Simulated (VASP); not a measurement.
# SiC in VASP: notebook

Runs on SiC. Level: PBE. Tasks: single point.

Everything below comes from runs of VASP 6.6.1. Logs are shortened: lines on timing, memory, paths and dates and some standing lists are left out, and cuts for length are marked.

## 1. The cell of the first run

It takes space group P6_3mc (No. 186, hexagonal). The conventional cell has a = 3.092 Å, b = 3.092 Å, c = 5.074 Å, α = 90.00°, β = 90.00°, γ = 120.00°. Within 2.5 Å of Si (site symmetry 3m) lie 4 C at 1.89 to 1.91 Å. Within 2.5 Å of C (site symmetry 3m) lie 4 Si at 1.89 to 1.91 Å.

## 2. Single point, PBE

File INCAR:

```
SYSTEM = SiC
ALGO = Normal
EDIFF = 1E-6
ENCUT = 600
GGA = PE
GGA_COMPAT = .FALSE.
ISIF = 2
ISMEAR = 0
LASPH = .TRUE.
LCHARG = .TRUE.
LELF = .TRUE.
LREAL = .FALSE.
LVHAR = .TRUE.
LWAVE = .FALSE.
NBANDS = 26
NELM = 120
PREC = Accurate
SIGMA = 0.05
```

File KPOINTS:

```
k-points
0
G
  10 6 6
  0 0 0
```

File POSCAR:

```
SiC
1.0
   -3.0920366051      0.0000000000      0.0000000000
    0.0000000000      0.0000000000     -5.0738984830
    0.0000000000     -5.3555644989      0.0000000000
Si C
4 4
Direct
    0.5000000000      0.9954360994      0.1666666667
    0.0000000000      0.9954360994      0.6666666667
    0.0000000000      0.4954360994      0.3333333333
    0.5000000000      0.4954360994      0.8333333333
    0.5000000000      0.6195639006      0.1666666667
    0.0000000000      0.6195639006      0.6666666667
    0.0000000000      0.1195639006      0.3333333333
    0.5000000000      0.1195639006      0.8333333333
```

Potentials or basis: VASP PAW PBE potentials, release 64 (Si, C).

Run with:

```bash
$ cat potpaw_PBE.64/Si/POTCAR potpaw_PBE.64/C/POTCAR > POTCAR
$ mpirun -np 1 vasp_std > vasp.out
```

OUTCAR:

```text
SYSTEM = SiC
   EDIFF = 1E-6
   ENCUT = 600
   GGA = PE
   ISIF = 2
   ISMEAR = 0
   LASPH = .TRUE.
   LREAL = .FALSE.
   NELM = 120
   PREC = Accurate

 ion  position               nearest neighbor table
   1  0.500  0.995  0.167-   7 1.89   7 1.89   8 1.89   5 1.91   2 3.09   2 3.09   2 3.09   2 3.09
                             3 3.10   3 3.10   3 3.10   3 3.10   4 3.10   4 3.10
   2  0.000  0.995  0.667-   8 1.89   8 1.89   7 1.89   6 1.91   1 3.09   1 3.09   1 3.09   1 3.09
                             4 3.10   4 3.10   4 3.10   4 3.10   3 3.10   3 3.10
   3  0.000  0.495  0.333-   5 1.89   5 1.89   6 1.89   7 1.91   4 3.09   4 3.09   4 3.09   4 3.09
                             1 3.10   1 3.10   1 3.10   1 3.10   2 3.10   2 3.10
   4  0.500  0.495  0.833-   6 1.89   6 1.89   5 1.89   8 1.91   3 3.09   3 3.09   3 3.09   3 3.09
                             2 3.10   2 3.10   2 3.10   2 3.10   1 3.10   1 3.10
   5  0.500  0.620  0.167-   3 1.89   3 1.89   4 1.89   1 1.91
   6  0.000  0.620  0.667-   4 1.89   4 1.89   3 1.89   2 1.91
   7  0.000  0.120  0.333-   1 1.89   1 1.89   2 1.89   3 1.91
   8  0.500  0.120  0.833-   2 1.89   2 1.89   1 1.89   4 1.91

  LATTYP: Found a simple orthorhombic cell.
 ALAT       =     3.0920366051
 B/A-ratio  =     1.6409567968
 C/A-ratio  =     1.7320508076

  Lattice vectors:

 A1 = (  -3.0920366051,   0.0000000000,   0.0000000000)
 A2 = (   0.0000000000,   0.0000000000,  -5.0738984830)
 A3 = (   0.0000000000,  -5.3555644989,   0.0000000000)

Analysis of symmetry for initial positions (statically):
=====================================================================
 Subroutine PRICEL returns following result:

  LATTYP: Found a hexagonal cell.
 ALAT       =     3.0920366051
 C/A-ratio  =     1.6409567968

  Lattice vectors:

 A1 = (  -1.5460183026,  -2.6777822495,   0.0000000000)
 A2 = (  -1.5460183025,   2.6777822494,   0.0000000000)
 A3 = (   0.0000000000,   0.0000000000,  -5.0738984830)

   2 primitive cells build up your supercell.

 Routine SETGRP: Setting up the symmetry group for a
 simple orthorhombic supercell.

 Subroutine GETGRP returns: Found  4 space group operations
 (whereof  2 operations were pure point group operations)
 out of a pool of  8 trial point group operations.

The static configuration has the point symmetry C_1h.
 The point group associated with its full space group is C_2v.

Analysis of symmetry for dynamics (positions and initial velocities):
[... 131 lines left out ...]
   IBRION =     -1    ionic relax: 0-MD 1-quasi-New 2-CG
   NFREE  =      0    steps in history (QN), initial steepest desc. (CG)
   ISIF   =      2    stress and relaxation
   ISYM   =      2    0-nonsym 1-usesym 2-fastsym
   POTIM  = 0.5000    time-step for ionic-motion
   TEBEG  =    0.0;   TEEND  =   0.0 temperature during run
   PSTRESS=    0.0 pullay stress
   NELECT =      32.0000    total number of electrons
   NUPDOWN=      -1.0000    fix difference up-down
   EMIN   =  10.00;   EMAX   =-10.00  energy-range for DOS
   EFERMI =   0.00;   METHOD = LEGACY
   ISMEAR =     0;   SIGMA  =   0.05  broadening in eV -4-tet -1-fermi 0-gaus
   EFERMI_NEDOS =   21; number of points for ismear=-14 and -15
   IALGO  =     38    algorithm
   IMIX   =      4    mixing-type and parameters
     AMIX     =   0.40;   BMIX     =  1.00
     AMIX_MAG =   1.60;   BMIX_MAG =  1.00
  volume/ion in A,a.u.               =      10.50        70.88
  Fermi-wavevector in a.u.,A,eV,Ry     =   1.186664  2.242469 19.159321  1.408170
  Thomas-Fermi vector in A             =   2.322831
   LORBIT       =      0    0 simple, 1 ext, 2 COOP (PROOUT), +10 PAW based schemes
   GGA     = PE    functional components
   LHFCALC =     F    Hartree Fock is set to
   AEXX    =    0.0000 exact exchange contribution
   IVDW    =     0    specifies the selected vdW correction
   LEPSILON=     F    determine dielectric tensor
   LRPA    =     F    only Hartree local field effects (RPA)
 non-spin polarized calculation
 Gauss-broadening in eV      SIGMA  =   0.05
  energy-cutoff  :      600.00
  volume of cell :       84.02
 maximum number of plane-waves:      2840
 NGX is ok and might be reduce to    28

 number of electron      32.0000000 magnetization

 Free energy of the ion-electron system (eV)
  ---------------------------------------------------
  ext. energy  EPLUGINS =         0.00000000
  ---------------------------------------------------
  free energy    TOTEN  =       -60.22596487 eV

  energy without entropy =      -60.22596487  energy(sigma->0) =      -60.22596487

 E-fermi :   8.3271     XC(G=0): -11.2826

 val. band max:        8.0828322070   @ k =   0.0000   0.0000   0.0000
 cond. band min:      10.4285735933   @ k =   0.3000   0.0000   0.0000
 fundamental gap:      2.3457413863
 Fermi energy:         8.3271059857

 k-point     1 :       0.0000    0.0000    0.0000
  band No.  band energies     occupation
      1      -7.3618      2.00000
      2      -4.0913      2.00000
      3      -3.8522      2.00000
      4      -2.6351      2.00000
      5      -0.5239      2.00000
      6       0.3601      2.00000
[... 685 lines left out ...]
     25      17.2617      0.00000
     26      17.2617      0.00000

 [... further k-points ...]

------------------------ aborting loop because EDIFF is reached ----------------------------------------

  FORCE on cell =-STRESS in cart. coord.  units (eV):
  Direction    XX          YY          ZZ          XY          YZ          ZX
  --------------------------------------------------------------------------------------
  -------------------------------------------------------------------------------------
  Total       -0.1027344     -0.1041509     -0.0770904      0.0000000      0.0000000      0.0000000
  in kB       -1.9590015     -1.9860117     -1.4700061      0.0000000      0.0000000      0.0000000
  external PRESSURE =      -1.8050064 kB  Pullay stress =       0.0000000 kB

 VOLUME and BASIS-vectors are now :
 -----------------------------------------------------------------------------
  energy-cutoff  :      600.00
  volume of cell :       84.02
      direct lattice vectors                 reciprocal lattice vectors
    -3.092036605  0.000000000  0.000000000    -0.323411436  0.000000000  0.000000000
     0.000000000  0.000000000 -5.073898483     0.000000000  0.000000000 -0.197087112
     0.000000000 -5.355564499  0.000000000     0.000000000 -0.186721680  0.000000000

 POSITION                                       TOTAL-FORCE (eV/Angst)
 -----------------------------------------------------------------------------------
     -1.54602     -0.89259     -5.05074         0.000000     -0.000045      0.002216
      0.00000     -3.57038     -5.05074         0.000000     -0.000045      0.002216
      0.00000     -1.78519     -2.51379         0.000000      0.000045      0.002216
     -1.54602     -4.46297     -2.51379         0.000000      0.000045      0.002216
     -1.54602     -0.89259     -3.14360         0.000000     -0.000074     -0.002216
      0.00000     -3.57038     -3.14360        -0.000000     -0.000074     -0.002216
      0.00000     -1.78519     -0.60666        -0.000000      0.000074     -0.002216
     -1.54602     -4.46297     -0.60666         0.000000      0.000074     -0.002216
 -----------------------------------------------------------------------------------
    total drift:                               -0.000000     -0.000000      0.001163

  FREE ENERGIE OF THE ION-ELECTRON SYSTEM (eV)
  ---------------------------------------------------
  free  energy   TOTEN  =       -60.2259648673 eV

  energy  without entropy=      -60.2259648673  energy(sigma->0) =      -60.22596487
```

stdout:

```text
POSCAR found type information on POSCAR SiC
 POSCAR found :  2 types and       8 ions
 scaLAPACK will be used
 LDA part: xc-table for (Slater+PW92), standard interpolation
 POSCAR, INCAR and KPOINTS ok, starting setup
 FFT: planning ... GRIDC
 FFT: planning ... GRID_SOFT
 FFT: planning ... GRID
 WAVECAR not read
 entering main loop
```

It took 6.8 min on 1 thread of Oxide Virtual Turin-like, shared host; peak memory 0.3 GiB.

What came out:

* Free energy: -60.2260 eV
* Pressure: -0.2 GPa
* Band gap on the k mesh: 2.35 eV

Forces on the atoms (eV/Å):
```
Si   0.000  0.000  0.002
Si   0.000  0.000  0.002
Si   0.000  0.000  0.002
Si   0.000  0.000  0.002
C    0.000  0.000 -0.002
C    0.000  0.000 -0.002
C    0.000  0.000 -0.002
C    0.000  0.000 -0.002
```

Levels at points of the mesh, in eV from the valence-band top:
```tsv
k point	band 14	band 15	band 16	band 17	band 18	band 19
(0.00, 0.00, 0.00)	-0.11	0.00	0.00	2.75	4.21	4.67
(0.50, 0.00, 0.00)	-2.90	-2.64	-2.64	3.17	3.17	6.79
(0.00, 0.50, 0.00)	-0.71	-0.71	-0.71	3.25	3.25	5.19
(0.50, 0.50, 0.00)	-2.03	-2.03	-2.03	4.78	4.78	4.78
(0.00, 0.00, 0.50)	-1.01	-0.60	-0.60	4.00	4.00	5.81
(0.50, 0.00, 0.50)	-3.24	-1.19	-1.19	2.75	2.75	4.21
(0.00, 0.50, 0.50)	-1.70	-1.70	-1.70	4.45	4.45	4.45
(0.50, 0.50, 0.50)	-2.31	-2.31	-2.31	3.25	3.25	3.25
```

## 3. Single point, PBE (atoms displaced along several vibrational modes)

File INCAR:

```
ALGO     = Normal         # electronic algorithm
EDIFF    = 1E-6           # SCF threshold, eV
ENCUT    = 600            # plane-wave cutoff, eV
GGA      = PE             # functional
GGA_COMPAT= False        
ISIF     = 2              # what is computed and relaxed
ISMEAR   = 0              # smearing method
LASPH    = True           # aspherical terms in the spheres
LCHARG   = False          # write CHGCAR
LREAL    = False          # projectors in reciprocal space
LWAVE    = False          # write WAVECAR
NBANDS   = 26             # bands
NELM     = 120            # most SCF steps
PREC     = Accurate       # precision mode
SIGMA    = 0.05           # smearing width, eV
```

File KPOINTS:

```
k-points
0
Gamma
  10 6 6
```

File POSCAR:

```
SiC
1.0
   -3.0920366051      0.0000000000      0.0000000000
    0.0000000000      0.0000000000     -5.0738984830
    0.0000000000     -5.3555644989      0.0000000000
Si C
4 4
Direct
    0.4865328829      0.9954360994      0.1666666667
    0.0111612709      0.9954360994      0.6666666667
   -0.0111612709      0.4954360994      0.3333333333
    0.5134671171      0.4954360994      0.8333333333
    0.4899891893      0.6195639006      0.1666666667
    0.0121147600      0.6195639006      0.6666666667
   -0.0121147600      0.1195639006      0.3333333333
    0.5100108107      0.1195639006      0.8333333333
```

Potentials or basis: VASP PAW PBE potentials, release 64 (Si, C).

Run with:

```bash
$ cat potpaw_PBE.64/Si/POTCAR potpaw_PBE.64/C/POTCAR > POTCAR
$ mpirun -np 1 vasp_std > vasp.out
```

OUTCAR:

```text
EDIFF = 1E-6
   ENCUT = 600
   GGA = PE
   ISIF = 2
   ISMEAR = 0
   LASPH = True
   LREAL = False
   NELM = 120
   PREC = Accurate

 ion  position               nearest neighbor table
   1  0.487  0.995  0.167-   7 1.89   8 1.89   7 1.90   5 1.91   2 3.05   2 3.05   3 3.10   3 3.10
                             4 3.10   4 3.10   3 3.11   3 3.11   2 3.13   2 3.13
   2  0.011  0.995  0.667-   8 1.89   7 1.89   8 1.90   6 1.91   1 3.05   1 3.05   4 3.10   4 3.10
                             3 3.10   3 3.10   4 3.11   4 3.11   1 3.13   1 3.13
   3  0.989  0.495  0.333-   5 1.89   6 1.89   5 1.90   7 1.91   4 3.05   4 3.05   1 3.10   1 3.10
                             2 3.10   2 3.10   1 3.11   1 3.11   4 3.13   4 3.13
   4  0.513  0.495  0.833-   6 1.89   5 1.89   6 1.90   8 1.91   3 3.05   3 3.05   2 3.10   2 3.10
                             1 3.10   1 3.10   2 3.11   2 3.11   3 3.13   3 3.13
   5  0.490  0.620  0.167-   3 1.89   4 1.89   3 1.90   1 1.91
   6  0.012  0.620  0.667-   4 1.89   3 1.89   4 1.90   2 1.91
   7  0.988  0.120  0.333-   1 1.89   2 1.89   1 1.90   3 1.91
   8  0.510  0.120  0.833-   2 1.89   1 1.89   2 1.90   4 1.91

  LATTYP: Found a simple orthorhombic cell.
 ALAT       =     3.0920366051
 B/A-ratio  =     1.6409567968
 C/A-ratio  =     1.7320508076

  Lattice vectors:

 A1 = (  -3.0920366051,   0.0000000000,   0.0000000000)
 A2 = (   0.0000000000,   0.0000000000,  -5.0738984830)
 A3 = (   0.0000000000,  -5.3555644989,   0.0000000000)

Analysis of symmetry for initial positions (statically):
=====================================================================
 Subroutine PRICEL returns:
 Original cell was already a primitive cell.

 Routine SETGRP: Setting up the symmetry group for a
 simple orthorhombic supercell.

 Subroutine GETGRP returns: Found  2 space group operations
 (whereof  1 operations were pure point group operations)
 out of a pool of  8 trial point group operations.

The static configuration has the point symmetry C_1 .
 The point group associated with its full space group is C_2 .

[... 150 lines left out ...]
   GGA     = PE    functional components
   LHFCALC =     F    Hartree Fock is set to
   AEXX    =    0.0000 exact exchange contribution
   IVDW    =     0    specifies the selected vdW correction
   LEPSILON=     F    determine dielectric tensor
   LRPA    =     F    only Hartree local field effects (RPA)
 non-spin polarized calculation
 Gauss-broadening in eV      SIGMA  =   0.05
  energy-cutoff  :      600.00
  volume of cell :       84.02
 maximum number of plane-waves:      2840
 NGX is ok and might be reduce to    28

 number of electron      32.0000000 magnetization

 Free energy of the ion-electron system (eV)
  ---------------------------------------------------
  ext. energy  EPLUGINS =         0.00000000
  ---------------------------------------------------
  free energy    TOTEN  =       -60.19896444 eV

  energy without entropy =      -60.19896444  energy(sigma->0) =      -60.19896444

 E-fermi :   8.3305     XC(G=0): -11.2836

 val. band max:        8.0948379755   @ k =   0.0000   0.0000   0.0000
 cond. band min:      10.4282198417   @ k =   0.3000   0.0000   0.0000
 fundamental gap:      2.3333818662
 Fermi energy:         8.3305217952

 k-point     1 :       0.0000    0.0000    0.0000
  band No.  band energies     occupation
      1      -7.3613      2.00000
      2      -4.0913      2.00000
      3      -3.8514      2.00000
      4      -2.6322      2.00000
      5      -0.5243      2.00000
      6       0.3602      2.00000
[... 685 lines left out ...]
     25      17.1448      0.00000
     26      17.1724      0.00000

 [... further k-points ...]

------------------------ aborting loop because EDIFF is reached ----------------------------------------

  FORCE on cell =-STRESS in cart. coord.  units (eV):
  Direction    XX          YY          ZZ          XY          YZ          ZX
  --------------------------------------------------------------------------------------
  -------------------------------------------------------------------------------------
  Total       -0.1597124     -0.1052238     -0.0901046      0.0132211      0.0000000      0.0000000
  in kB       -3.0454934     -2.0064711     -1.7181685      0.2521088      0.0000000      0.0000000
  external PRESSURE =      -2.2567110 kB  Pullay stress =       0.0000000 kB

 VOLUME and BASIS-vectors are now :
 -----------------------------------------------------------------------------
  energy-cutoff  :      600.00
  volume of cell :       84.02
      direct lattice vectors                 reciprocal lattice vectors
    -3.092036605  0.000000000  0.000000000    -0.323411436  0.000000000  0.000000000
     0.000000000  0.000000000 -5.073898483     0.000000000  0.000000000 -0.197087112
     0.000000000 -5.355564499  0.000000000     0.000000000 -0.186721680  0.000000000

 POSITION                                       TOTAL-FORCE (eV/Angst)
 -----------------------------------------------------------------------------------
     -1.50438     -0.89259     -5.05074        -0.285322      0.009526      0.000684
     -0.03451     -3.57038     -5.05074         0.236639      0.009035      0.000944
     -3.05753     -1.78519     -2.51379        -0.236639     -0.009035      0.000944
     -1.58766     -4.46297     -2.51379         0.285322     -0.009526      0.000684
     -1.51506     -0.89259     -3.14360        -0.091232      0.010782     -0.000751
     -0.03746     -3.57038     -3.14360         0.110253      0.011323     -0.000877
     -3.05458     -1.78519     -0.60666        -0.110253     -0.011323     -0.000877
     -1.57697     -4.46297     -0.60666         0.091232     -0.010782     -0.000751
 -----------------------------------------------------------------------------------
    total drift:                               -0.000000     -0.000000      0.001090

  FREE ENERGIE OF THE ION-ELECTRON SYSTEM (eV)
  ---------------------------------------------------
  free  energy   TOTEN  =       -60.1989644405 eV

  energy  without entropy=      -60.1989644405  energy(sigma->0) =      -60.19896444
```

OSZICAR:

```text
N       E                     dE             d eps       ncg     rms          rms(c)
DAV:   1     0.850761620306E+02    0.85076E+02   -0.15737E+04  6656   0.124E+03
DAV:   2    -0.595439191339E+02   -0.14462E+03   -0.13365E+03  8764   0.205E+02
DAV:   3    -0.673618966391E+02   -0.78180E+01   -0.77541E+01  9072   0.439E+01
DAV:   4    -0.674658572876E+02   -0.10396E+00   -0.10382E+00  8518   0.591E+00
DAV:   5    -0.674677136459E+02   -0.18564E-02   -0.18553E-02  8840   0.754E-01    0.173E+01
DAV:   6    -0.603875498387E+02    0.70802E+01   -0.19175E+01  8324   0.191E+01    0.774E+00
DAV:   7    -0.602318357755E+02    0.15571E+00   -0.19187E+00  8912   0.625E+00    0.341E+00
DAV:   8    -0.602004933265E+02    0.31342E-01   -0.98794E-02  7998   0.157E+00    0.869E-01
DAV:   9    -0.601983618476E+02    0.21315E-02   -0.14984E-02  8514   0.642E-01    0.174E-01
DAV:  10    -0.601989122588E+02   -0.55041E-03   -0.16522E-03  8006   0.195E-01    0.783E-02
DAV:  11    -0.601989609539E+02   -0.48695E-04   -0.23077E-04  7602   0.841E-02    0.187E-02
DAV:  12    -0.601989632914E+02   -0.23374E-05   -0.98984E-06  8538   0.171E-02    0.494E-03
DAV:  13    -0.601989642937E+02   -0.10023E-05   -0.63117E-07  5516   0.438E-03    0.257E-03
DAV:  14    -0.601989644405E+02   -0.14683E-06   -0.69710E-08  4084   0.143E-03
   1 F= -.60198964E+02 E0= -.60198964E+02  d E =-.180275E-13
```

stdout:

```text
POSCAR found type information on POSCAR SiC
 POSCAR found :  2 types and       8 ions
 scaLAPACK will be used
 LDA part: xc-table for (Slater+PW92), standard interpolation
 POSCAR, INCAR and KPOINTS ok, starting setup
 FFT: planning ... GRIDC
 FFT: planning ... GRID_SOFT
 FFT: planning ... GRID
 WAVECAR not read
 entering main loop
```

It took 10 min on 1 thread of Oxide Virtual Turin-like, shared host; peak memory 0.36 GiB.

Results:

```yaml
Free_energy: -60.1990 eV
Pressure: -0.2 GPa
Largest_force: 0.285 eV/Å
Band_gap_on_the_k_mesh: 2.33 eV
```

Forces in eV/Å, atoms in the order of the input:
```
Si  -0.285  0.010  0.001
Si   0.237  0.009  0.001
Si  -0.237 -0.009  0.001
Si   0.285 -0.010  0.001
C   -0.091  0.011 -0.001
C    0.110  0.011 -0.001
C   -0.110 -0.011 -0.001
C    0.091 -0.011 -0.001
```

Caveat: the cell differs from its parent crystal (atoms displaced along several vibrational modes). A k mesh can miss the band edges.
